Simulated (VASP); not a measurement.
**P15W8 (a cell with a defect): single point with PBE**

The system is P15W8 (a cell with a defect).

```
CELL_PARAMETERS angstrom
6.31448 0.00000 0.00000
1.57862 -5.56645 0.00000
0.00000 0.00000 -9.92233
ATOMIC_POSITIONS crystal
P 0.21477 0.13710 0.43406
P 0.29071 0.85513 0.18623
P 0.14887 0.40820 0.10038
P 0.35969 0.58782 0.34596
P 0.21118 0.15043 0.93943
P 0.28284 0.86327 0.69085
P 0.15048 0.39717 0.59807
P 0.35399 0.59792 0.85156
P 0.71619 0.14150 0.43814
P 0.78302 0.85232 0.18820
P 0.70590 0.18110 0.97130
P 0.84723 0.58587 0.34674
P 0.78503 0.86141 0.69324
P 0.64851 0.40429 0.59953
P 0.84825 0.59701 0.85193
W 0.04257 0.82238 0.99874
W 0.45745 0.17692 0.24778
W 0.04861 0.80685 0.49636
W 0.45614 0.18749 0.75108
W 0.54311 0.83651 0.99159
W 0.95561 0.17301 0.24690
W 0.54715 0.81122 0.49851
W 0.94968 0.18817 0.75125
```

- Program: VASP 6.6.1
- Task: single point
- Functional: PBE
- Potentials or basis: VASP PAW PBE potentials, release 64 (P, W_sv)
- Cutoff: 400 eV
- k mesh: 2 × 3 × 2
- Occupations: fermi-dirac, width 0.1 eV
- Spin: no spin polarisation

The pressure is 1.7 GPa and the largest force is 0.045 eV/Å. The band gap on the k mesh is zero (an odd number of electrons rules out a gap without spin polarisation).

Forces in eV/Å, atoms in the order of the input:
```
P   -0.001 -0.025 -0.020
P    0.002  0.031 -0.030
P   -0.001  0.025  0.033
P    0.002 -0.023  0.026
P    0.002 -0.027 -0.035
P   -0.003  0.033 -0.026
P   -0.002  0.026  0.029
P   -0.002 -0.023  0.027
P    0.004 -0.028 -0.033
P   -0.003  0.036 -0.025
P   -0.001  0.000 -0.002
P    0.001 -0.025  0.026
P    0.000  0.030 -0.032
P    0.000  0.025  0.028
P    0.002 -0.026  0.030
W   -0.001  0.005  0.001
W    0.001 -0.007 -0.004
W    0.001 -0.001  0.004
W    0.002 -0.007  0.000
W    0.003 -0.003  0.003
W   -0.006 -0.011 -0.002
W    0.003  0.002  0.006
W   -0.002 -0.007 -0.004
```

Stress tensor (GPa, compression positive):
```
 3.38  0.11 -0.11
 0.11  3.08 -1.82
-0.11 -1.82 -1.48
```

Levels at points of the mesh, in eV from the Fermi level:
```tsv
k point	band 90	band 91	band 92	band 93	band 94	band 95	band 96	band 97
(0.00, 0.00, 0.00)	-0.88	-0.47	-0.14	0.16	0.20	0.36	0.47	0.61
(0.50, 0.00, 0.00)	-0.99	-0.94	-0.49	-0.14	0.11	0.16	0.47	0.91
(0.00, 0.00, 0.50)	-0.68	-0.20	-0.15	-0.06	0.03	0.27	0.40	0.73
(0.50, 0.00, 0.50)	-0.85	-0.70	-0.55	-0.47	-0.20	-0.06	0.31	0.66
```

Wall time 8.9 min on 1 thread of Oxide Virtual Turin-like Processor, with other jobs on the host, peak memory 0.37 GiB.

Caveat: the k points lie up to 0.52 Å⁻¹ apart, too coarse for converged energies and pressures of a metal; spin-orbit coupling is left out, which moves the levels of the heavy elements; an odd number of electrons without spin polarisation forces a metal; a magnetic or distorted state may lie lower.
